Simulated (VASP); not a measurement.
Crystal: In2SiS.

```xyz
4
Lattice="5.1468 0.0000 0.0000 -2.5734 4.4572 0.0000 0.0000 0.0000 3.9963" Properties=species:S:1:pos:R:3 pbc="T T T"
In    0.0000    2.9715    0.0000
In    2.5734    1.4857    0.0000
Si    0.0000    0.0000    1.9981
S     0.0000    0.0000    0.0000
```

The cell was generated, and may not be a known phase.

| Quantity | Value |
| --- | --- |
| Program | VASP 6.6.1 |
| Task | relaxation of cell and atoms |
| Functional | PBE |
| Potentials or basis | VASP PAW PBE potentials, release 64 (In_d, Si, S) |
| Cutoff | 500 eV |
| k mesh | 3 × 3 × 4 |
| Occupations | gaussian, width 0.15 eV |
| Spin | no spin polarisation |

At the start: pressure 17.3 GPa; volume 22.92 Å³/atom.

**Question.** Where does the relaxation end?

**Answer.** Over 4 steps the energy falls by 347.7 meV/atom and the volume is 30.08 Å³/atom (+31.2 %); space group P6/mmm (No. 191, to 0.1 Å) before and after.

The path:
| step | energy change (eV) | largest force (eV/Å) | pressure (GPa) | volume (Å³) |
| --- | --- | --- | --- | --- |
| 1 | 0.0000 | 0.0000 | 17.26 | 91.68 |
| 2 | -1.0792 | 0.0000 | -1.89 | 127.82 |
| 3 | -1.2891 | 0.0000 | 1.62 | 114.18 |
| 4 | -1.3908 | 0.0000 | 0.16 | 120.31 |

Final structure:
```cif
data_structure
_symmetry_space_group_name_H-M 'P 1'
_symmetry_Int_Tables_number 1
_cell_length_a 5.5593
_cell_length_b 5.5593
_cell_length_c 4.4950
_cell_angle_alpha 90.000
_cell_angle_beta 90.000
_cell_angle_gamma 120.000
_cell_volume 120.31
loop_
_atom_site_label
_atom_site_type_symbol
_atom_site_fract_x
_atom_site_fract_y
_atom_site_fract_z
_atom_site_occupancy
In1 In 0.33333 0.66667 0.00000 1
In2 In 0.66667 0.33333 0.00000 1
Si1 Si 0.00000 0.00000 0.50000 1
S1 S 0.00000 0.00000 0.00000 1
```

Caveat: the k points lie up to 0.44 Å⁻¹ apart in the final cell, too coarse for converged energies and pressures of a metal; the volume moved by over 15 % at a fixed basis, so the end points are rough.

The PBE cell relaxation behind this (4 atoms in its input) took 78 s of wall time on one MPI rank of Intel Xeon (Emerald Rapids). Launch command: `mpirun -np 1 vasp_std > vasp.out`. The host was shared, so the time is rough.
